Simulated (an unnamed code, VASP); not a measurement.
**One calculation of C, two programs**

The input INCAR:

```
SYSTEM = C
PREC = Accurate
ENCUT = 1300
EDIFF = 1E-6
ISMEAR = -1
SIGMA = 0.05
LREAL = .False.
LASPH = .True.
NELM = 120
ALGO = Normal
ISIF = 2
LWAVE = .False.
LCHARG = .False.
GGA = CA
NBANDS = 26
GGA_COMPAT = .False.
```

Contents of KPOINTS:

```
regular mesh
0
Gamma
  12 12 4
  0 0 0
```

Contents of POSCAR:

```
C
1.0
    2.4880133891      0.0000000000      0.0000000000
   -1.2440066945      2.1546827999      0.0000000000
    0.0000000000      0.0000000000      8.1257741910
C
8
Direct
    0.6666666667      0.3333333333      0.8437500000
    0.3333333333      0.6666666667      0.3437500000
    0.6666666667      0.3333333333      0.6562500000
    0.3333333333      0.6666666667      0.1562500000
    0.0000000000      0.0000000000      0.9062500000
    0.0000000000      0.0000000000      0.4062500000
    0.0000000000      0.0000000000      0.5937500000
    0.0000000000      0.0000000000      0.0937500000
```

input.yaml

```yaml
crystal:
  lattice:
    - [2.4880133891, 0.0, 0.0]
    - [-1.2440066945, 2.1546827999, 0.0]
    - [0.0, 0.0, 8.125774191]
  atoms:
    - { symbol: C, position: [0.6666666667, 0.3333333333, 0.84375] }
    - { symbol: C, position: [0.3333333333, 0.6666666667, 0.34375] }
    - { symbol: C, position: [0.6666666667, 0.3333333333, 0.65625] }
    - { symbol: C, position: [0.3333333333, 0.6666666667, 0.15625] }
    - { symbol: C, position: [0.0, 0.0, 0.90625] }
    - { symbol: C, position: [0.0, 0.0, 0.40625] }
    - { symbol: C, position: [0.0, 0.0, 0.59375] }
    - { symbol: C, position: [0.0, 0.0, 0.09375] }
hamiltonian:
  xc: lda
  pseudopotentials: { kind: paw }
kpoints:
  mp_grid: { grid: [12, 12, 4] }
scf:
  occupations: { method: fermi_dirac, width: 0.05 }
output:
  forces: true
  stress: true
  eigenvalues: true
```

Alike in both runs: task single point; functional LDA; k mesh 12 × 12 × 4; occupations fermi-dirac, width 0.05 eV; no spin polarisation.

|  | VASP | unnamed code |
| --- | --- | --- |
| version | VASP 6.6.1 | unnamed code |
| potentials or method | VASP PAW LDA potentials, release 64 (C_h) | unnamed-code PAW |
| plane-wave cutoff (eV) | 1300 | 420 |
| valence electrons in the cell | 32 | 32 |

|  | VASP | unnamed code | unnamed code less VASP |
| --- | --- | --- | --- |
| gap on the k mesh at the Fermi level (eV) | 4.48 | 4.48 | +0.003 |
| least direct gap on the mesh (eV) | 5.23 | 5.23 | 0.000 |
| pressure (GPa) | 7.0 | 6.0 | -0.95 |
| traceless stress, the component that is largest in VASP (GPa) | 9.26 | 9.24 | -0.015 |
| rms of the force components (eV/Å) | 0.204 | 0.204 | -0.0002 |

LDA's correlation is that of Perdew and Zunger in VASP and of Perdew and Wang (1992) in the unnamed code. Atom by atom the forces differ by 0.001 eV/Å (rms over components).

Noted on the unnamed code's run: Pulay correction over one GPa.

Cost of the runs:

- unnamed code: 1.6 s of wall time on 2 threads of an Arm Neoverse V1, started by `dft run input.yaml --threads 2 --pin off --max-ram 5120MiB --backend cpu --events-out ev --progress --plain --runs-dir out`.

Each run was timed once on a host shared with other jobs, which can slow it. A run may also have computed things that aren't shown. The unnamed code was a development build.
